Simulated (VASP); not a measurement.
# Al8HO in VASP: single point with PBEsol

Aim: the single point of Al8HO with PBEsol.

Everything below comes from runs of VASP 6.6.1. Logs are shortened: lines on timing, memory, paths and dates and some standing lists are left out, and cuts for length are marked.

### Step 1. The cell of the first run

The cell holds a slab with vacuum, 10 atoms: a = 2.836 Å, b = 2.836 Å, c = 36.194 Å, α = 90.00°, β = 90.00°, γ = 120.00°.

### Step 2. Single point, PBEsol

File INCAR:

```
SYSTEM = Al8HO
PREC = Accurate ; ENCUT = 520
EDIFF = 1E-7 ; ISMEAR = 0
SIGMA = 0.1 ; LREAL = .False.
LASPH = .True. ; NELM = 60
ALGO = Normal ; ISIF = 2
LWAVE = .False. ; LCHARG = .False.
LDIPOL = .True. ; IDIPOL = 3
DIPOL = 0.5 0.5 0.513 ; GGA = PS
NBANDS = 26
```

File KPOINTS:

```
Automatic mesh
0
Gamma
  12 12 1
  0 0 0
```

File POSCAR:

```
Al8HO
1.0
    2.8362844922      0.0000000000      0.0000000000
   -1.4181422461      2.4562944226      0.0000000000
    0.0000000000      0.0000000000     36.1937615421
Al O H
8 1 1
Direct
    0.3333333333      0.6666666667      0.2348471018
    0.0000000000      0.0000000000      0.2992376836
    0.6666666667      0.3333333333      0.3636282653
    0.0000000000      0.0000000000      0.4280188471
    0.3391271026      0.6626593139      0.4913574447
    0.0181162570     -0.0161266995      0.5554347054
    0.6860343427      0.3143409092      0.6197361655
    0.0023368263     -0.0001551292      0.6811546750
   -0.4955795719     -0.5003086779      0.7191882895
   -0.6555883253     -0.3449004270      0.7358892240
```

Potentials or basis: VASP PAW PBE potentials, release 64 (Al, O, H).

Started as:

```
$ cat potpaw_PBE.64/Al/POTCAR potpaw_PBE.64/O/POTCAR potpaw_PBE.64/H/POTCAR > POTCAR
$ mpirun -np 1 vasp_std > vasp.out
```

OUTCAR:

```text
SYSTEM = Al8HO
   PREC = Accurate
   ENCUT = 520
   EDIFF = 1E-7
   ISMEAR = 0
   LREAL = .False.
   LASPH = .True.
   NELM = 60
   ISIF = 2
   GGA = PS

 ion  position               nearest neighbor table
   1  0.333  0.667  0.235-   2 2.85   2 2.85   2 2.85
   2  0.000  0.000  0.299-   3 2.85   3 2.85   3 2.85   1 2.85   1 2.85   1 2.85
   3  0.667  0.333  0.364-   2 2.85   2 2.85   2 2.85   4 2.85   4 2.85   4 2.85
   4  0.000  0.000  0.428-   5 2.81   5 2.81   5 2.83   3 2.85   3 2.85   3 2.85
   5  0.339  0.663  0.491-   6 2.80   4 2.81   4 2.81   4 2.83   6 2.86   6 2.86
   6  0.018  0.984  0.555-   5 2.80   7 2.84   7 2.85   7 2.85   5 2.86   5 2.86
   7  0.686  0.314  0.620-   8 2.71   8 2.79   8 2.79   6 2.84   6 2.85   6 2.85
   8  0.002  1.000  0.681-   9 1.97   9 1.98   7 2.71   7 2.79   7 2.79
   9  0.504  0.500  0.719-  10 0.98   8 1.97   8 1.98
  10  0.344  0.655  0.736-   9 0.98

  LATTYP: Found a hexagonal cell.
 ALAT       =     2.8362844922
 C/A-ratio  =    12.7609771310

  Lattice vectors:

 A1 = (   2.8362844922,   0.0000000000,   0.0000000000)
 A2 = (  -1.4181422461,   2.4562944226,   0.0000000000)
 A3 = (   0.0000000000,   0.0000000000,  36.1937615421)

Analysis of symmetry for initial positions (statically):
=====================================================================
 Subroutine PRICEL returns:
 Original cell was already a primitive cell.

 Routine SETGRP: Setting up the symmetry group for a
 hexagonal supercell.

 Subroutine GETGRP returns: Found  1 space group operations
 (whereof  1 operations were pure point group operations)
 out of a pool of 24 trial point group operations.

The static configuration has the point symmetry C_1 .

Analysis of symmetry for dynamics (positions and initial velocities):
=====================================================================
 Subroutine PRICEL returns:
 Original cell was already a primitive cell.

 Routine SETGRP: Setting up the symmetry group for a
 hexagonal supercell.

 Subroutine GETGRP returns: Found  1 space group operations
 (whereof  1 operations were pure point group operations)
 out of a pool of 24 trial point group operations.

The dynamic configuration has the point symmetry C_1 .

 Subroutine INISYM returns: Found  1 space group operations
 (whereof  1 operations are pure point group operations),
 and found     1 'primitive' translations

----------------------------------------------------------------------------------------

                                     Primitive cell

  volume of cell :     252.1529

  direct lattice vectors                    reciprocal lattice vectors
     2.836284492  0.000000000  0.000000000     0.352573941  0.203558659  0.000000000
    -1.418142246  2.456294423  0.000000000     0.000000000  0.407117319  0.000000000
     0.000000000  0.000000000 36.193761542     0.000000000  0.000000000  0.027629071

  length of vectors
     2.836284492  2.836284492 36.193761542     0.407117319  0.407117319  0.027629071

  position of ions in fractional coordinates (direct lattice)
     0.333333333  0.666666667  0.234847102
     0.000000000  0.000000000  0.299237684
     0.666666667  0.333333333  0.363628265
     0.000000000  0.000000000  0.428018847
     0.339127103  0.662659314  0.491357445
     0.018116257  0.983873301  0.555434705
     0.686034343  0.314340909  0.619736166
     0.002336826  0.999844871  0.681154675
     0.504420428  0.499691322  0.719188290
     0.344411675  0.655099573  0.735889224

  ion indices of the primitive-cell ions
   primitive index   ion index
                 1           1
                 2           2
                 3           3
                 4           4
                 5           5
                 6           6
                 7           7
                 8           8
                 9           9
                10          10

----------------------------------------------------------------------------------------

 KPOINTS: Automatic mesh

Automatic generation of k-mesh.
 Grid dimensions read from file:
 generate k-points for:   12   12    1

 Generating k-lattice:

  Cartesian coordinates                     Fractional coordinates (reciprocal lattice)
     0.029381162  0.016963222  0.000000000     0.083333333 -0.000000000  0.000000000
     0.000000000  0.033926443  0.000000000     0.000000000  0.083333333  0.000000000
     0.000000000  0.000000000  0.027629071     0.000000000  0.000000000  1.000000000

  Length of vectors
     0.033926443  0.033926443  0.027629071

  Shift w.r.t. Gamma in fractional coordinates (k-lattice)
     0.000000000  0.000000000  0.000000000

 Subroutine IBZKPT returns following result:
 ===========================================

 Found     74 irreducible k-points:

 Following reciprocal coordinates:
            Coordinates               Weight
  0.000000  0.000000  0.000000      1.000000
  0.083333 -0.000000  0.000000      2.000000
  0.000000  0.083333  0.000000      2.000000
 -0.083333  0.083333  0.000000      2.000000
  0.166667 -0.000000  0.000000      2.000000
  0.000000  0.166667  0.000000      2.000000
[... 16 lines left out ...]
  0.166667  0.083333  0.000000      2.000000
 -0.083333  0.250000  0.000000      2.000000
 [... further k-points ...]
   k-points           NKPTS =     74   k-points in BZ     NKDIM =     74   number of bands    NBANDS=     26
   number of dos      NEDOS =    301   number of ions     NIONS =     10
   total plane-waves  NPLWV = 155520
   dimension x,y,z NGX =    24 NGY =   24 NGZ =  270
   dimension x,y,z NGXF=    48 NGYF=   48 NGZF=  540
   ions per type =               8   1   1
   NGX,Y,Z   is equivalent  to a cutoff of  14.07, 14.07, 12.40 a.u.
   NGXF,Y,Z  is equivalent  to a cutoff of  28.13, 28.13, 24.80 a.u.
 SYSTEM =  Al8HO
   PREC   = accura    normal or accurate (medium, high low for compatibility)
   ISTART =      0    job   : 0-new  1-cont  2-samecut
   ICHARG =      2    charge: 1-file 2-atom 10-const
   ISPIN  =      1    spin polarized calculation?
   LNONCOLLINEAR =      F non collinear calculations
   LSORBIT =      F    spin-orbit coupling
   LASPH  =      T    aspherical Exc in radial PAW
   ENCUT  =  520.0 eV  38.22 Ry    6.18 a.u.   5.27  5.27 67.30*2*pi/ulx,y,z
   NELM   =     60;   NELMIN=  2; NELMDL= -5     # of ELM steps
   EDIFF  = 0.1E-06   stopping-criterion for ELM
   LREAL  =      F    real-space projection
   EDIFFG = 0.1E-05   stopping-criterion for IOM
   NSW    =      0    number of steps for IOM
   IBRION =     -1    ionic relax: 0-MD 1-quasi-New 2-CG
   NFREE  =      0    steps in history (QN), initial steepest desc. (CG)
   ISIF   =      2    stress and relaxation
   ISYM   =      2    0-nonsym 1-usesym 2-fastsym
   POTIM  = 0.5000    time-step for ionic-motion
   TEBEG  =    0.0;   TEEND  =   0.0 temperature during run
   PSTRESS=    0.0 pullay stress
   NELECT =      31.0000    total number of electrons
   NUPDOWN=      -1.0000    fix difference up-down
   EMIN   =  10.00;   EMAX   =-10.00  energy-range for DOS
   EFERMI =   0.00;   METHOD = LEGACY
   ISMEAR =     0;   SIGMA  =   0.10  broadening in eV -4-tet -1-fermi 0-gaus
   EFERMI_NEDOS =   21; number of points for ismear=-14 and -15
   IALGO  =     38    algorithm
   IMIX   =      4    mixing-type and parameters
     AMIX     =   0.40;   BMIX     =  1.00
     AMIX_MAG =   1.60;   BMIX_MAG =  1.00
  volume/ion in A,a.u.               =      25.22       170.16
  Fermi-wavevector in a.u.,A,eV,Ry     =   0.814031  1.538295  9.015845  0.662646
  Thomas-Fermi vector in A             =   1.923864
   LORBIT       =      0    0 simple, 1 ext, 2 COOP (PROOUT), +10 PAW based schemes
   GGA     = PS    functional components
   LHFCALC =     F    Hartree Fock is set to
   AEXX    =    0.0000 exact exchange contribution
   IVDW    =     0    specifies the selected vdW correction
   LEPSILON=     F    determine dielectric tensor
   LRPA    =     F    only Hartree local field effects (RPA)
 non-spin polarized calculation
 Gauss-broadening in eV      SIGMA  =   0.10
  energy-cutoff  :      520.00
  volume of cell :      252.15
 maximum number of plane-waves:      6845
 NGX is ok and might be reduce to    24

 dipolmoment           0.000000      0.000000      0.237041 electrons x Angstroem

 number of electron      31.0000004 magnetization

 dipolmoment           0.000000      0.000000     -0.083705 electrons x Angstroem

 Free energy of the ion-electron system (eV)
  ---------------------------------------------------
  ext. energy  EPLUGINS =         0.00000000
  ---------------------------------------------------
  free energy    TOTEN  =       -43.77467109 eV

  energy without entropy =      -43.75852130  energy(sigma->0) =      -43.76659619

 E-fermi :   3.1689     XC(G=0):  -6.1688

 val. band max:        3.1638021134   @ k =   0.4167   0.3333   0.0000
 cond. band min:       3.1765058975   @ k =   0.1667   0.2500   0.0000
 fundamental gap:      0.0127037841
 Fermi energy:         3.1688874882

 k-point     1 :       0.0000    0.0000    0.0000
  band No.  band energies     occupation
      1     -19.6427      2.00000
      2      -8.2381      2.00000
      3      -7.8934      2.00000
      4      -7.4958      2.00000
      5      -6.9345      2.00000
      6      -6.2065      2.00000
[... 18 lines left out ...]
     25      10.3660      0.00000
     26      11.7935      0.00000

 k-point     2 :       0.0833   -0.0000    0.0000
  band No.  band energies     occupation
      1     -19.5845      2.00000
      2      -8.1087      2.00000
      3      -7.7310      2.00000
      4      -7.3373      2.00000
      5      -6.7823      2.00000
      6      -6.0565      2.00000
[... 630 lines left out ...]
 k-point    24 :      -0.0833    0.2500    0.0000
  band No.  band energies     occupation
      1     -19.2668      2.00000
      2      -7.5122      2.00000
      3      -6.7515      2.00000
      4      -6.3905      2.00000
      5      -5.8814      2.00000
      6      -5.1807      2.00000
[... 18 lines left out ...]
     25       8.5168      0.00000
     26       8.7626      0.00000

 [... further k-points ...]

------------------------ aborting loop because EDIFF is reached ----------------------------------------

 vacuum level on the upper side and lower side of the slab       (xc-potential included)        -1.150         0.995

  FORCE on cell =-STRESS in cart. coord.  units (eV):
  Direction    XX          YY          ZZ          XY          YZ          ZX
  --------------------------------------------------------------------------------------
  -------------------------------------------------------------------------------------
  Total        1.3746887      0.3500043     -0.0209770     -0.9143958      0.0304312     -0.0705001
  in kB        8.7347607      2.2239246     -0.1332876     -5.8100634      0.1933595     -0.4479569
  external PRESSURE =       3.6084659 kB  Pullay stress =       0.0000000 kB

 VOLUME and BASIS-vectors are now :
 -----------------------------------------------------------------------------
  energy-cutoff  :      520.00
  volume of cell :      252.15
      direct lattice vectors                 reciprocal lattice vectors
     2.836284492  0.000000000  0.000000000     0.352573941  0.203558659  0.000000000
    -1.418142246  2.456294423  0.000000000     0.000000000  0.407117319  0.000000000
     0.000000000  0.000000000 36.193761542     0.000000000  0.000000000  0.027629071

 POSITION                                       TOTAL-FORCE (eV/Angst)
 -----------------------------------------------------------------------------------
     -0.00000      1.63753      8.50000         0.001032     -0.000602      0.001271
      0.00000      0.00000     10.83054        -0.002077      0.001220      0.036541
      1.41814      0.81876     13.16107        -0.003282      0.002045     -0.047424
      0.00000      0.00000     15.49161         0.006728     -0.002256      0.008296
      0.02212      1.62769     17.78407         0.000758     -0.002524      0.008463
     -1.34389      2.41668     20.10327        -0.004994      0.001632     -0.008896
      1.50001      0.77211     22.43058         0.009997     -0.001930     -0.020103
     -1.41129      2.45591     24.65355         0.002789      0.005042      0.017052
      0.72205      1.22739     26.03013         0.057979     -0.052498     -0.078449
      0.04783      1.60912     26.63460        -0.068931      0.049872      0.083248
 -----------------------------------------------------------------------------------
    total drift:                               -0.000021     -0.000165      0.000696

  FREE ENERGIE OF THE ION-ELECTRON SYSTEM (eV)
  ---------------------------------------------------
  free  energy   TOTEN  =       -43.7746710898 eV

  energy  without entropy=      -43.7585212957  energy(sigma->0) =      -43.76659619

 vacuum level on the upper side and lower side of the slab         5.024         7.199
```

It took 12 min on 1 thread of Intel Xeon 6975P-C (Granite Rapids), shared host; peak memory 0.66 GiB.

What came out:

```yaml
Free_energy: -43.7747 eV
Largest_force: 0.119 eV/Å
Band_gap_on_the_k_mesh: zero (an odd number of electrons rules out a gap without spin polarisation)
```

Forces on the atoms (eV/Å):
```
Al   0.001 -0.001  0.001
Al  -0.002  0.001  0.037
Al  -0.003  0.002 -0.047
Al   0.007 -0.002  0.008
Al   0.001 -0.003  0.008
Al  -0.005  0.002 -0.009
Al   0.010 -0.002 -0.020
Al   0.003  0.005  0.017
O    0.058 -0.052 -0.078
H   -0.069  0.050  0.083
```

Levels at points of the mesh, in eV from the Fermi level:
```csv
k point,band 12,band 13,band 14,band 15,band 16,band 17,band 18,band 19
"(0.00, 0.00, 0.00)",-4.48,-3.01,-1.44,0.09,1.14,1.95,2.45,3.10
"(0.50, 0.00, 0.00)",-3.47,-2.82,-2.66,-1.97,-1.33,-0.48,-0.33,1.00
"(0.00, 0.50, 0.00)",-3.48,-2.82,-2.66,-1.97,-1.33,-0.48,-0.33,0.99
"(0.50, 0.50, 0.00)",-3.75,-2.79,-2.69,-1.99,-1.32,-0.54,-0.26,0.79
```

Caveat: the PAW data sets were made with another functional, which shifts forces and pressure a little.
